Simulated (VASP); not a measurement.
Crystal: CuI.

```
Cu I
1.0
     0.00000    3.11837    3.11837
     3.11837    0.00000    3.11837
     3.11837    3.11837    0.00000
Cu I
1 1
Direct
  0.00000 0.00000 0.00000
  0.25000 0.25000 0.25000
```

| Item | Value |
| --- | --- |
| Program | VASP 6.6.1 |
| Task | relaxation of cell and atoms |
| Functional | PBEsol |
| Potentials or basis | VASP PAW PBE potentials, release 64 (Cu, I) |
| Cutoff | 600 eV |
| k mesh | 10 × 10 × 10 |
| Occupations | gaussian, width 0.02 eV |
| Spin | no spin polarisation |

At the start: pressure -4.9 GPa; volume 30.32 Å³/atom.

Where does the relaxation end?

Over 3 steps the energy falls by 71.9 meV/atom and the volume is 26.27 Å³/atom (-13.4 %); space group F-43m (No. 216, to 0.1 Å) before and after.

The path:
| step | energy change (eV) | largest force (eV/Å) | pressure (GPa) | volume (Å³) |
| --- | --- | --- | --- | --- |
| 1 | 0.0000 | 0.0000 | -4.86 | 60.65 |
| 2 | -0.1432 | 0.0000 | -0.36 | 52.92 |
| 3 | -0.1437 | 0.0000 | -0.04 | 52.54 |

Final structure:
```xyz
2
Lattice="0.0000 2.9728 2.9728 2.9728 0.0000 2.9728 2.9728 2.9728 0.0000" Properties=species:S:1:pos:R:3 pbc="T T T"
Cu    0.0000    0.0000    0.0000
I     1.4864    1.4864    1.4864
```

Caveat: the PAW data sets were made with another functional, which shifts forces and pressure a little.

The PBEsol cell relaxation behind this (2 atoms in its input) took 2.7 min of wall time on one MPI rank of Intel Xeon Platinum 8259CL (Skylake/Cascade Lake). The command was `mpirun -np 1 vasp_std > vasp.out`. The host was shared with other jobs, which can slow a run.
